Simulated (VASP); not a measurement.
# Si (I4/mmm) in VASP: notebook, part 2 of 2

VASP 6.6.1. Earlier steps stand in the parts before.

## Step 5: Single point, LDA (strain +0.0875 x Voigt [0, 0, 1, 0, 0, 0])

Input file INCAR:

```
SYSTEM = Si
PREC = Accurate
ENCUT = 520
EDIFF = 1E-6
ISMEAR = 0
SIGMA = 0.03
LREAL = .FALSE.
LASPH = .TRUE.
NELM = 100
ALGO = Normal
ISIF = 2
LWAVE = .FALSE.
LCHARG = .FALSE.
GGA = CA
NBANDS = 16
```

Input file KPOINTS:

```
regular mesh
0
G
  10 10 10
  0 0 0
```

Input file POSCAR:

```
Si
1.0
   -3.3012718576      3.3012718576      2.0753468806
    3.3012718576     -3.3012718576      2.0753468806
    3.3012718576      3.3012718576     -2.0753468806
Si
4
Direct
    0.1788433299      0.1788433299      0.3576866598
    0.8211566701      0.8211566701      0.6423133402
    0.1788433299      0.8211566701      0.0000000000
    0.8211566701      0.1788433299      0.0000000000
```

Potentials or basis: VASP PAW LDA potentials, release 64 (Si).

On the command line:

```bash
$ cat potpaw_LDA.64/Si/POTCAR > POTCAR
$ mpirun -np 1 vasp_std > vasp.out
```

OUTCAR:

```text
SYSTEM = Si
   PREC = Accurate
   ENCUT = 520
   EDIFF = 1E-6
   ISMEAR = 0
   LREAL = .FALSE.
   LASPH = .TRUE.
   NELM = 100
   ISIF = 2
   GGA = CA

 ion  position               nearest neighbor table
   1  0.179  0.179  0.358-   3 2.36   4 2.36   2 2.46   2 2.46
   2  0.821  0.821  0.642-   3 2.36   4 2.36   1 2.46   1 2.46
   3  0.179  0.821  0.000-   1 2.36   2 2.36   4 2.46   4 2.46
   4  0.821  0.179  0.000-   1 2.36   2 2.36   3 2.46   3 2.46

  LATTYP: Found a body centered tetragonal cell.
 ALAT       =     6.6025437152
 C/A-ratio  =     0.6286507050

  Lattice vectors:

 A1 = (  -3.3012718576,   3.3012718576,   2.0753468806)
 A2 = (   3.3012718576,  -3.3012718576,   2.0753468806)
 A3 = (   3.3012718576,   3.3012718576,  -2.0753468806)

Analysis of symmetry for initial positions (statically):
=====================================================================
 Subroutine PRICEL returns:
 Original cell was already a primitive cell.

 Routine SETGRP: Setting up the symmetry group for a
 body centered tetragonal supercell.

 Subroutine GETGRP returns: Found 16 space group operations
 (whereof 16 operations were pure point group operations)
[... 173 lines left out ...]
 fundamental gap:      0.0658001264
 Fermi energy:         4.6646447604

 k-point     1 :       0.0000    0.0000    0.0000
  band No.  band energies     occupation
      1      -6.8773      2.00000
      2      -2.2822      2.00000
      3      -0.6760      2.00000
      4      -0.6760      2.00000
      5       1.1961      2.00000
      6       3.0934      2.00000
[... 433 lines left out ...]
      3      -2.2614      2.00000
      4      -0.2137      2.00000
      5       0.9092      2.00000
      6       2.0176      2.00000
[... 8 lines left out ...]
     15      10.3020      0.00000
     16      10.8099      0.00000

 [... further k-points ...]

------------------------ aborting loop because EDIFF is reached ----------------------------------------

  FORCE on cell =-STRESS in cart. coord.  units (eV):
  Direction    XX          YY          ZZ          XY          YZ          ZX
  --------------------------------------------------------------------------------------
  -------------------------------------------------------------------------------------
  Total       -1.0547254     -1.0547254     -7.8001382      0.0000000      0.0000000     -0.0000000
  in kB      -18.6782736    -18.6782736   -138.1336890      0.0000000      0.0000000     -0.0000000
  external PRESSURE =     -58.4967454 kB  Pullay stress =       0.0000000 kB

 VOLUME and BASIS-vectors are now :
 -----------------------------------------------------------------------------
  energy-cutoff  :      520.00
  volume of cell :       90.47
      direct lattice vectors                 reciprocal lattice vectors
    -3.301271858  3.301271858  2.075346881     0.000000000  0.151456778  0.240923580
     3.301271858 -3.301271858  2.075346881     0.151456778  0.000000000  0.240923580
     3.301271858  3.301271858 -2.075346881     0.151456778  0.151456778  0.000000000

 POSITION                                       TOTAL-FORCE (eV/Angst)
 -----------------------------------------------------------------------------------
      1.18082      1.18082     -0.00000         0.443293      0.443293      0.000000
      2.12045      2.12045      2.07535        -0.443293     -0.443293     -0.000000
      2.12045     -2.12045      2.07535        -0.443293      0.443293      0.000000
     -2.12045      2.12045      2.07535         0.443293     -0.443293      0.000000
 -----------------------------------------------------------------------------------
    total drift:                               -0.000000     -0.000000      0.000000

  FREE ENERGIE OF THE ION-ELECTRON SYSTEM (eV)
  ---------------------------------------------------
  free  energy   TOTEN  =       -23.0314993643 eV

  energy  without entropy=      -23.0313347339  energy(sigma->0) =      -23.03141705
```

OSZICAR:

```text
N       E                     dE             d eps       ncg     rms          rms(c)
DAV:   1     0.226098125128E+02    0.22610E+02   -0.57434E+03  3264   0.802E+02
DAV:   2    -0.216701391605E+02   -0.44280E+02   -0.39767E+02  4416   0.115E+02
DAV:   3    -0.235714366607E+02   -0.19013E+01   -0.18820E+01  4440   0.226E+01
DAV:   4    -0.235986144230E+02   -0.27178E-01   -0.27170E-01  4128   0.344E+00
DAV:   5    -0.235992076167E+02   -0.59319E-03   -0.59318E-03  4520   0.491E-01    0.650E+00
DAV:   6    -0.231834827928E+02    0.41572E+00   -0.23736E-01  3880   0.248E+00    0.382E+00
DAV:   7    -0.230331907812E+02    0.15029E+00   -0.31591E-01  4136   0.268E+00    0.534E-01
DAV:   8    -0.230314232775E+02    0.17675E-02   -0.46378E-02  3744   0.122E+00    0.288E-01
DAV:   9    -0.230314473797E+02   -0.24102E-04   -0.24212E-03  4192   0.282E-01    0.136E-01
DAV:  10    -0.230314890664E+02   -0.41687E-04   -0.28630E-04  4264   0.868E-02    0.535E-02
DAV:  11    -0.230315058796E+02   -0.16813E-04   -0.38746E-05  4480   0.347E-02    0.134E-02
DAV:  12    -0.230314991366E+02    0.67430E-05   -0.22854E-05  3824   0.247E-02    0.639E-03
DAV:  13    -0.230314993643E+02   -0.22766E-06   -0.13893E-06  3216   0.685E-03
   1 F= -.23031499E+02 E0= -.23031417E+02  d E =-.164630E-03
```

stdout:

```text
POSCAR found type information on POSCAR Si
 POSCAR found :  1 types and       4 ions
 scaLAPACK will be used
 LDA part: xc-table for (Slater(with rela. corr.)+CA(PZ))
 , standard interpolation
 POSCAR, INCAR and KPOINTS ok, starting setup
 FFT: planning ... GRIDC
 FFT: planning ... GRID_SOFT
 FFT: planning ... GRID
 WAVECAR not read
 entering main loop
```

Wall time 54 s (1 thread of Intel Xeon 6975P-C (Granite Rapids), shared host); peak memory 0.25 GiB.

What came out:

* Free energy: -23.0315 eV
* Pressure: -5.8 GPa
* Largest force: 0.627 eV/Å
* Band gap on the k mesh: zero (bands 8 and 9 overlap by 0.23 eV)

Forces in eV/Å, atoms in the order of the input:
```
Si   0.443  0.443  0.000
Si  -0.443 -0.443  0.000
Si  -0.443  0.443  0.000
Si   0.443 -0.443  0.000
```

Stress tensor (GPa, compression positive):
```
 -1.87   0.00   0.00
  0.00  -1.87   0.00
  0.00   0.00 -13.81
```

Caveat: the cell differs from its parent crystal (strain +0.0875 x Voigt [0, 0, 1, 0, 0, 0]); the stress differs along the axes, from -14 to -2 GPa; semilocal functionals underestimate gaps, and a narrow one can read as zero.

## Step 6: Single point, LDA (strain +0.1000 x Voigt [0, 0, 1, 0, 0, 0])

Input file INCAR:

```
PREC     = Accurate       # precision mode
ENCUT    = 520            # plane-wave cutoff, eV
EDIFF    = 1E-7           # SCF threshold, eV
ISMEAR   = 0              # smearing method
SIGMA    = 0.03           # smearing width, eV
LREAL    = F              # projectors in reciprocal space
LASPH    = T              # aspherical terms in the spheres
NELM     = 100            # most SCF steps
ALGO     = Normal         # electronic algorithm
ISIF     = 2              # what is computed and relaxed
LWAVE    = F              # write WAVECAR
LCHARG   = T              # write CHGCAR
GGA      = CA             # functional
LELF     = T              # ELF
LVHAR    = T            
NBANDS   = 16             # bands
```

Input file KPOINTS:

```
Automatic mesh
0
Gamma
  10 10 10
```

Input file POSCAR:

```
Si
1.0
   -3.3012718576      3.3012718576      2.0992014425
    3.3012718576     -3.3012718576      2.0992014425
    3.3012718576      3.3012718576     -2.0992014425
Si
4
Direct
    0.1788433299      0.1788433299      0.3576866598
    0.8211566701      0.8211566701      0.6423133402
    0.1788433299      0.8211566701      0.0000000000
    0.8211566701      0.1788433299      0.0000000000
```

Potentials or basis: VASP PAW LDA potentials, release 64 (Si).

On the command line:

```bash
$ cat potpaw_LDA.64/Si/POTCAR > POTCAR
$ mpirun -np 1 vasp_std > vasp.out
```

It took 69 s on 1 thread of Intel Xeon 6975P-C (Granite Rapids), shared host; peak memory 0.25 GiB.

It converged, with:

```yaml
Free_energy: -22.9376 eV
Pressure: -6.4 GPa
Largest_force: 0.678 eV/Å
Band_gap_on_the_k_mesh: zero (bands 8 and 9 overlap by 0.21 eV)
```

Forces in eV/Å, atoms in the order of the input:
```
Si   0.479  0.479  0.000
Si  -0.479 -0.479  0.000
Si  -0.479  0.479  0.000
Si   0.479 -0.479  0.000
```

Stress tensor (GPa, compression positive):
```
 -2.02   0.00   0.00
  0.00  -2.02   0.00
  0.00   0.00 -15.11
```

Levels at points of the mesh, in eV from the Fermi level:
```
           k point  band 6  band 7  band 8  band 9  band 10  band 11
(0.00, 0.00, 0.00)   -1.59   -1.59   -0.64    0.88     1.15     1.15
(0.50, 0.00, 0.00)   -3.16   -2.20   -0.91    1.10     2.71     3.25
(0.50, 0.50, 0.00)   -2.22   -1.76   -1.22    0.84     1.38     2.03
(0.50, 0.50, 0.50)   -0.41   -0.15    0.20    0.20     1.90     4.05
```

Caveat: the cell differs from its parent crystal (strain +0.1000 x Voigt [0, 0, 1, 0, 0, 0]); the stress differs along the axes, from -15 to -2 GPa; semilocal functionals underestimate gaps, and a narrow one can read as zero.

## Step 7: Overview

| cell | gap on the mesh (eV) | pressure (GPa) | largest force (eV/Å) |
| --- | --- | --- | --- |
| a = 5.062 Å, angles 98.6, 98.6, 134.5°, 4 atoms | none | -2.1 | 0.22 |
| a = 5.081 Å, angles 98.9, 98.9, 133.5°, 4 atoms | none | -3.8 | 0.42 |
| a = 5.100 Å, angles 99.3, 99.3, 132.6°, 4 atoms | none | -5.2 | 0.56 |
| a = 5.109 Å, angles 99.5, 99.5, 132.1°, 4 atoms | none | -5.8 | 0.63 |
| a = 5.119 Å, angles 99.7, 99.7, 131.6°, 4 atoms | none | -6.4 | 0.68 |

Alike in all rows: task single point; level LDA; potentials or basis VASP PAW LDA potentials, release 64 (Si); no spin polarisation; k mesh 10 × 10 × 10; cutoff (eV) 520; smearing gaussian 0.03 eV.

Caveats: semilocal functionals underestimate gaps, and a narrow one can read as zero; the stress differs along the axes, from -9 to -1 GPa (at least some runs); the stress differs along the axes, from -12 to -2 GPa (at least some runs); the stress differs along the axes, from -14 to -2 GPa (at least some runs); the stress differs along the axes, from -15 to -2 GPa (at least some runs).

Total energies depend on the potentials used, so only differences within one code and one set of settings carry meaning.

The gap in the log of VASP goes by the Fermi energy; the results here count the filled bands.